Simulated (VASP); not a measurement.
Input of a VASP 6.6.1 run:

File POSCAR:

```
Al2P
1.0
   -2.6976500000      0.1740210000      2.7271360000
    2.6803550000      0.0034810000      2.7098400000
   -0.1705400000      5.2446340000      0.1775020000
Al P
2 1
Direct
    0.9512530000      0.9865020000      0.9756940000
    0.5098200000      0.4207520000      0.4572740000
    0.0560030000      0.5281320000      0.2378550000
```

File INCAR.step1:

```
SYSTEM = Al2P
PREC = Accurate ; ENCUT = 400
EDIFF = 1E-6 ; ISMEAR = 0
SIGMA = 0.1947 ; LREAL = .False.
LASPH = .True. ; NELM = 200
ALGO = Normal ; ISIF = 2
LWAVE = .False. ; LCHARG = .True.
ISPIN = 2 ; MAGMOM = 0 0 0
GGA = PE ; NBANDS = 16
GGA_COMPAT = .False. ; NEDOS = 2001
LORBIT = 11
```

Contents of KPOINTS.step1:

```
Automatic mesh
0
Gamma
  5 5 4
  0 0 0.5
```

File INCAR.step2:

```
SYSTEM = Al2P
PREC = Accurate ; ENCUT = 400
EDIFF = 1E-6 ; ISMEAR = -5
SIGMA = 0.1947 ; LREAL = .False.
LASPH = .True. ; NELM = 200
ALGO = Normal ; ISIF = 2
LWAVE = .False. ; LCHARG = .False.
ISPIN = 2 ; MAGMOM = 0 0 0
LORBIT = 11 ; GGA = PE
NBANDS = 16 ; NEDOS = 1001
ICHARG = 11 ; GGA_COMPAT = .False.
```

File KPOINTS.step2:

```
regular mesh
0
Gamma
  8 8 6
  0 0 0
```

Potentials or basis: VASP PAW PBE potentials, release 64 (Al, P).

The run is started by

```console
$ cat potpaw_PBE.64/Al/POTCAR potpaw_PBE.64/P/POTCAR > POTCAR
$ cp INCAR.step1 INCAR
$ cp KPOINTS.step1 KPOINTS
$ mpirun -np 1 vasp_std > vasp.out
$ cp INCAR.step2 INCAR
$ cp KPOINTS.step2 KPOINTS
$ mpirun -np 1 vasp_std > vasp.out
```

Problem. Estimate the net moment.

Solution. 0.00 μB per cell.

Caveat: no moment was typed at the start, so none could form.

Timing: the VASP run behind this (3 atoms in its input) took 3.6 min (wall time) on one MPI rank of Intel Xeon 8259CL. The host was shared with other jobs.
